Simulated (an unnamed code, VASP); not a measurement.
**One calculation of S, two programs**

```
S
1.0
     3.30193    0.00000    0.00000
     0.00000   35.72802    0.00000
     0.00000    0.00000    4.86714
S
4
Cartesian
  0.0000 34.0256 3.0050
  0.0000 1.7024 1.8622
  1.6510 1.7024 0.5714
  1.6510 34.0256 4.2957
```

Alike in both runs: functional r2SCAN; k mesh 6 × 1 × 4; occupations gaussian, width 0.1 eV; no spin polarisation.

The unnamed code relaxed the structure, and its values are those at the end. VASP's run is a single point on that final structure, the one shown.

```csv
,VASP,unnamed code
version,VASP 6.6.1,unnamed code
potentials or method,"VASP PAW PBE potentials, release 64 (S)","scalar-relativistic, plane waves, PAW"
plane-wave cutoff (eV),520,500
valence electrons in the cell,24,24
```

The unnamed code gave:

| Property | Result |
| --- | --- |
| gap on the k mesh at the Fermi level (eV) | none |
| rms of the force components (eV/Å) | 0.032 |

Q: Which values does VASP return?

A: gap on the k mesh at the Fermi level (eV): none; rms of the force components (eV/Å): 0.102.

VASP's potentials were made for PBE, not for r2SCAN. A gap of «none» marks a metal or a gap that the smearing closes.

Time and hardware:

|  | unnamed code | VASP |
| --- | --- | --- |
| wall time | 126 s | not given |
| run on | 1 thread | 1 core |
| processor | Intel Xeon 6975P-C (Granite Rapids) | Intel Xeon 6975P-C (Granite Rapids) |
| launch command | `dft run input.yaml --threads 1 --pin off --max-ram 2560MiB --backend cpu --events-out ev --progress --plain --runs-dir out` | `mpirun -np 1 vasp_std > vasp.out` |

Each time is that of a single run on a shared host, so it is rough. The unnamed code's time covers its whole relaxation, of 9 steps. The unnamed code was a development build.
